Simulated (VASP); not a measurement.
# Se (Im-3m) in VASP: single point with PBEsol

Aim: the single point of Se with PBEsol.

Everything below comes from runs of VASP 6.6.1. Logs are shortened: lines on timing, memory, paths and dates and some standing lists are left out, and cuts for length are marked.

### Step 1. The cell of the first run

Symmetry: Im-3m, No. 229, cubic system. The conventional cell has a = 3.407 Å, b = 3.407 Å, c = 3.407 Å, α = 90.00°, β = 90.00°, γ = 90.00°. Se (site symmetry m-3m) has 14 Se at 2.95 to 3.41 Å within 3.9 Å.

This isn't the form of Se at room conditions, which is trigonal, of chains.

### Step 2. Single point, PBEsol

INCAR

```
  ALGO = Normal
  EDIFF = 1E-6
  ENCUT = 500
  GGA = PS
  GGA_COMPAT = False
  ISIF = 2
  ISMEAR = 0
  LASPH = True
  LCHARG = False
  LREAL = False
  LWAVE = False
  NBANDS = 9
  NELM = 120
  PREC = Accurate
  SIGMA = 0.15
```

KPOINTS

```
k-points
0
Gamma
  22 22 22
```

POSCAR

```
Se
1.0
   -1.7034486149      1.7034486149      1.7034486149
    1.7034486149     -1.7034486149      1.7034486149
    1.7034486149      1.7034486149     -1.7034486149
Se
1
Direct
    0.0000000000      0.0000000000      0.0000000000
```

Potentials or basis: VASP PAW PBE potentials, release 64 (Se).

On the command line:

```console
cat potpaw_PBE.64/Se/POTCAR > POTCAR
mpirun -np 1 vasp_std > vasp.out
```

OUTCAR:

```text
EDIFF = 1E-6
   ENCUT = 500
   GGA = PS
   ISIF = 2
   ISMEAR = 0
   LASPH = True
   LREAL = False
   NELM = 120
   PREC = Accurate

 ion  position               nearest neighbor table
   1  0.000  0.000  0.000-

  LATTYP: Found a body centered cubic cell.
 ALAT       =     3.4068972298

  Lattice vectors:

 A1 = (  -1.7034486149,   1.7034486149,   1.7034486149)
 A2 = (   1.7034486149,  -1.7034486149,   1.7034486149)
 A3 = (   1.7034486149,   1.7034486149,  -1.7034486149)

Analysis of symmetry for initial positions (statically):
=====================================================================
 Subroutine PRICEL returns:
 Original cell was already a primitive cell.

 Routine SETGRP: Setting up the symmetry group for a
 body centered cubic supercell.

 Subroutine GETGRP returns: Found 48 space group operations
 (whereof 48 operations were pure point group operations)
 out of a pool of 48 trial point group operations.

The static configuration has the point symmetry O_h .

Analysis of symmetry for dynamics (positions and initial velocities):
=====================================================================
 Subroutine PRICEL returns:
 Original cell was already a primitive cell.

 Routine SETGRP: Setting up the symmetry group for a
 body centered cubic supercell.

 Subroutine GETGRP returns: Found 48 space group operations
 (whereof 48 operations were pure point group operations)
 out of a pool of 48 trial point group operations.

The dynamic configuration has the point symmetry O_h .

 Subroutine INISYM returns: Found 48 space group operations
 (whereof 48 operations are pure point group operations),
 and found     1 'primitive' translations

----------------------------------------------------------------------------------------

                                     Primitive cell

  volume of cell :      19.7718

  direct lattice vectors                    reciprocal lattice vectors
    -1.703448615  1.703448615  1.703448615     0.000000000  0.293522209  0.293522209
     1.703448615 -1.703448615  1.703448615     0.293522209  0.000000000  0.293522209
     1.703448615  1.703448615 -1.703448615     0.293522209  0.293522209  0.000000000

  length of vectors
     2.950459549  2.950459549  2.950459549     0.415103089  0.415103089  0.415103089

  position of ions in fractional coordinates (direct lattice)
     0.000000000  0.000000000  0.000000000

  ion indices of the primitive-cell ions
   primitive index   ion index
                 1           1

----------------------------------------------------------------------------------------

 KPOINTS: k-points

Automatic generation of k-mesh.
 Grid dimensions read from file:
 generate k-points for:   22   22   22

 Generating k-lattice:

  Cartesian coordinates                     Fractional coordinates (reciprocal lattice)
     0.000000000  0.013341919  0.013341919     0.045454545  0.000000000  0.000000000
     0.013341919  0.000000000  0.013341919     0.000000000  0.045454545  0.000000000
     0.013341919  0.013341919  0.000000000     0.000000000  0.000000000  0.045454545

  Length of vectors
     0.018868322  0.018868322  0.018868322

  Shift w.r.t. Gamma in fractional coordinates (k-lattice)
     0.000000000  0.000000000  0.000000000

 Subroutine IBZKPT returns following result:
 ===========================================

 Found    328 irreducible k-points:

 Following reciprocal coordinates:
            Coordinates               Weight
  0.000000  0.000000  0.000000      1.000000
  0.045455  0.000000  0.000000     12.000000
  0.090909  0.000000  0.000000     12.000000
  0.136364  0.000000  0.000000     12.000000
  0.181818  0.000000  0.000000     12.000000
  0.227273  0.000000  0.000000     12.000000
[... 16 lines left out ...]
  0.090909  0.090909  0.000000     24.000000
  0.136364  0.090909  0.000000     48.000000
 [... further k-points ...]
   k-points           NKPTS =    328   k-points in BZ     NKDIM =    328   number of bands    NBANDS=      9
   number of dos      NEDOS =    301   number of ions     NIONS =      1
   total plane-waves  NPLWV =  13824
   dimension x,y,z NGX =    24 NGY =   24 NGZ =   24
   dimension x,y,z NGXF=    48 NGYF=   48 NGZF=   48
   ions per type =               1
   NGX,Y,Z   is equivalent  to a cutoff of  13.52, 13.52, 13.52 a.u.
   NGXF,Y,Z  is equivalent  to a cutoff of  27.05, 27.05, 27.05 a.u.
 SYSTEM =  unknown system
   PREC   = accura    normal or accurate (medium, high low for compatibility)
   ISTART =      0    job   : 0-new  1-cont  2-samecut
   ICHARG =      2    charge: 1-file 2-atom 10-const
   ISPIN  =      1    spin polarized calculation?
   LNONCOLLINEAR =      F non collinear calculations
   LSORBIT =      F    spin-orbit coupling
   LASPH  =      T    aspherical Exc in radial PAW
   ENCUT  =  500.0 eV  36.75 Ry    6.06 a.u.   5.38  5.38  5.38*2*pi/ulx,y,z
   NELM   =    120;   NELMIN=  2; NELMDL= -5     # of ELM steps
   EDIFF  = 0.1E-05   stopping-criterion for ELM
   LREAL  =      F    real-space projection
   EDIFFG = 0.1E-04   stopping-criterion for IOM
   NSW    =      0    number of steps for IOM
   IBRION =     -1    ionic relax: 0-MD 1-quasi-New 2-CG
   NFREE  =      0    steps in history (QN), initial steepest desc. (CG)
   ISIF   =      2    stress and relaxation
   ISYM   =      2    0-nonsym 1-usesym 2-fastsym
   POTIM  = 0.5000    time-step for ionic-motion
   TEBEG  =    0.0;   TEEND  =   0.0 temperature during run
   PSTRESS=    0.0 pullay stress
   NELECT =       6.0000    total number of electrons
   NUPDOWN=      -1.0000    fix difference up-down
   EMIN   =  10.00;   EMAX   =-10.00  energy-range for DOS
   EFERMI =   0.00;   METHOD = LEGACY
   ISMEAR =     0;   SIGMA  =   0.15  broadening in eV -4-tet -1-fermi 0-gaus
   EFERMI_NEDOS =   21; number of points for ismear=-14 and -15
   IALGO  =     38    algorithm
   IMIX   =      4    mixing-type and parameters
     AMIX     =   0.40;   BMIX     =  1.00
     AMIX_MAG =   1.60;   BMIX_MAG =  1.00
  volume/ion in A,a.u.               =      19.77       133.43
  Fermi-wavevector in a.u.,A,eV,Ry     =   1.100127  2.078939 16.466855  1.210280
  Thomas-Fermi vector in A             =   2.236533
   LORBIT       =      0    0 simple, 1 ext, 2 COOP (PROOUT), +10 PAW based schemes
   GGA     = PS    functional components
   LHFCALC =     F    Hartree Fock is set to
   AEXX    =    0.0000 exact exchange contribution
   IVDW    =     0    specifies the selected vdW correction
   LEPSILON=     F    determine dielectric tensor
   LRPA    =     F    only Hartree local field effects (RPA)
 non-spin polarized calculation
 Gauss-broadening in eV      SIGMA  =   0.15
  energy-cutoff  :      500.00
  volume of cell :       19.77
 maximum number of plane-waves:       531
 NGX is ok and might be reduce to    24

 number of electron       6.0000000 magnetization

 Free energy of the ion-electron system (eV)
  ---------------------------------------------------
  ext. energy  EPLUGINS =         0.00000000
  ---------------------------------------------------
  free energy    TOTEN  =        -3.39519351 eV

  energy without entropy =       -3.38602109  energy(sigma->0) =       -3.39060730

 E-fermi :   5.7700     XC(G=0): -10.8495

 val. band max:        5.7603573660   @ k =  -0.3636   0.4091   0.1818
 cond. band min:       5.7731552593   @ k =  -0.1364   0.1818   0.0909
 fundamental gap:      0.0127978932
 Fermi energy:         5.7700434283

 k-point     1 :       0.0000    0.0000    0.0000
  band No.  band energies     occupation
      1     -10.6499      2.00000
      2       8.8559      0.00000
      3       8.8559      0.00000
      4       8.8559      0.00000
      5      17.1189      0.00000
      6      18.1914      0.00000
      7      18.1914      0.00000
      8      18.1914      0.00000
      9      21.1870      0.00000

 k-point     2 :       0.0455    0.0000    0.0000
  band No.  band energies     occupation
      1     -10.6049      2.00000
      2       8.5577      0.00000
      3       8.7571      0.00000
      4       8.8383      0.00000
      5      17.3069      0.00000
      6      17.9824      0.00000
      7      18.1356      0.00000
      8      18.3867      0.00000
      9      20.5914      0.00000

 k-point     3 :       0.0909    0.0000    0.0000
  band No.  band energies     occupation
      1     -10.4703      2.00000
      2       7.7678      0.00000
      3       8.4860      0.00000
      4       8.7864      0.00000
      5      17.2095      0.00000
      6      17.4777      0.00000
      7      18.4292      0.00000
      8      18.9469      0.00000
      9      20.1219      0.00000

 k-point     4 :       0.1364    0.0000    0.0000
  band No.  band energies     occupation
      1     -10.2481      2.00000
      2       6.6812      0.00000
      3       8.1014      0.00000
      4       8.7036      0.00000
      5      16.4648      0.00000
      6      16.8632      0.00000
      7      19.1848      0.00000
      8      19.8126      0.00000
      9      20.3579      0.00000

 k-point     5 :       0.1818    0.0000    0.0000
  band No.  band energies     occupation
      1      -9.9416      2.00000
      2       5.4493      1.99751
      3       7.6650      0.00000
      4       8.5956      0.00000
      5      15.6090      0.00000
      6      16.2461      0.00000
      7      19.7390      0.00000
      8      20.2700      0.00000
      9      20.9214      0.00000

 k-point     6 :       0.2273    0.0000    0.0000
  band No.  band energies     occupation
      1      -9.5567      2.00000
      2       4.1678      2.00000
      3       7.2252      0.00000
      4       8.4710      0.00000
      5      14.8158      0.00000
      6      15.6760      0.00000
      7      20.2008      0.00000
      8      20.3244      0.00000
      9      22.2231      0.00000
[... 169 lines left out ...]
 k-point    21 :       0.4091    0.0455    0.0000
  band No.  band energies     occupation
      1      -7.3356      2.00000
      2      -0.6233      2.00000
      3       5.7198      1.36441
      4       7.8121      0.00000
      5      12.9428      0.00000
      6      14.3200      0.00000
      7      21.7894      0.00000
      8      23.8173      0.00000
      9      24.7441      0.00000

 k-point    22 :       0.4545    0.0455    0.0000
  band No.  band energies     occupation
      1      -7.0608      2.00000
      2      -1.0626      2.00000
      3       5.6297      1.81412
      4       7.7722      0.00000
      5      12.8236      0.00000
      6      14.2310      0.00000
      7      22.4464      0.00000
      8      24.0145      0.00000
      9      24.4737      0.00000

 k-point    23 :       0.0909    0.0909    0.0000
  band No.  band energies     occupation
      1     -10.1160      2.00000
      2       6.2170      0.00003
      3       7.9261      0.00000
      4       8.4303      0.00000
      5      16.4837      0.00000
      6      16.8806      0.00000
      7      18.4803      0.00000
      8      19.4553      0.00000
      9      21.1182      0.00000

 k-point    24 :       0.1364    0.0909    0.0000
  band No.  band energies     occupation
      1      -9.8118      2.00000
      2       5.1685      2.00000
      3       7.3925      0.00000
      4       8.2544      0.00000
      5      15.8841      0.00000
      6      16.4244      0.00000
      7      18.9223      0.00000
      8      19.6785      0.00000
      9      21.7649      0.00000

 [... further k-points ...]

------------------------ aborting loop because EDIFF is reached ----------------------------------------

  FORCE on cell =-STRESS in cart. coord.  units (eV):
  Direction    XX          YY          ZZ          XY          YZ          ZX
  --------------------------------------------------------------------------------------
  -------------------------------------------------------------------------------------
  Total       -0.2635929     -0.2635929     -0.2635929     -0.0000000     -0.0000000      0.0000000
  in kB      -21.3597963    -21.3597963    -21.3597963     -0.0000000     -0.0000000      0.0000000
  external PRESSURE =     -21.3597963 kB  Pullay stress =       0.0000000 kB

 VOLUME and BASIS-vectors are now :
 -----------------------------------------------------------------------------
  energy-cutoff  :      500.00
  volume of cell :       19.77
      direct lattice vectors                 reciprocal lattice vectors
    -1.703448615  1.703448615  1.703448615     0.000000000  0.293522209  0.293522209
     1.703448615 -1.703448615  1.703448615     0.293522209  0.000000000  0.293522209
     1.703448615  1.703448615 -1.703448615     0.293522209  0.293522209  0.000000000

 POSITION                                       TOTAL-FORCE (eV/Angst)
 -----------------------------------------------------------------------------------
      0.00000      0.00000      0.00000         0.000000      0.000000      0.000000
 -----------------------------------------------------------------------------------
    total drift:                                0.000000     -0.000000     -0.000000

  FREE ENERGIE OF THE ION-ELECTRON SYSTEM (eV)
  ---------------------------------------------------
  free  energy   TOTEN  =        -3.3951935121 eV

  energy  without entropy=       -3.3860210851  energy(sigma->0) =       -3.39060730
```

It took 49 s on 1 thread of Intel Xeon 8259CL, shared host; peak memory 0.18 GiB.

What came out:

```yaml
Free_energy: -3.3952 eV
Pressure: -2.1 GPa
Band_gap_on_the_k_mesh: zero (bands 3 and 4 overlap by 6.49 eV)
```

Caveat: the PAW data sets were made with another functional, which shifts forces and pressure a little.
